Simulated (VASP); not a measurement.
A run of VASP 6.6.1:

Contents of INCAR:

```
  PREC = Accurate
  ENCUT = 520
  EDIFF = 1E-6
  ISMEAR = 0
  SIGMA = 0.15
  LREAL = False
  LASPH = True
  NELM = 100
  ALGO = Fast
  ISIF = 2
  LWAVE = False
  LCHARG = False
  GGA = CA
  NBANDS = 20
```

Contents of KPOINTS:

```
Automatic mesh
0
Gamma
  16 16 16
```

POSCAR

```
AlAu2
1.0
   -1.6523234788      1.6523234788      4.3287266251
    1.6523234788     -1.6523234788      4.3287266251
    1.6523234788      1.6523234788     -4.3287266251
Al Au
1 2
Direct
    0.0000000000      0.0000000000      0.0000000000
    0.6397166978      0.6397166978      0.0000000000
    0.3602833022      0.3602833022      0.0000000000
```

Potentials or basis: VASP PAW LDA potentials, release 64 (Al, Au).

Launch:

```console
$ cat potpaw_LDA.64/Al/POTCAR potpaw_LDA.64/Au/POTCAR > POTCAR
$ mpirun -np 1 vasp_std > vasp.out
```

Hardware: 1 thread of Intel Xeon 8259CL, on a shared host.

Question: How long does it take, and how much memory?

Answer: Run time: 17 min on 1 thread of Intel Xeon 8259CL, with other jobs on the host, peak memory 0.4 GiB. Counts: scf iterations 13, k points 349.
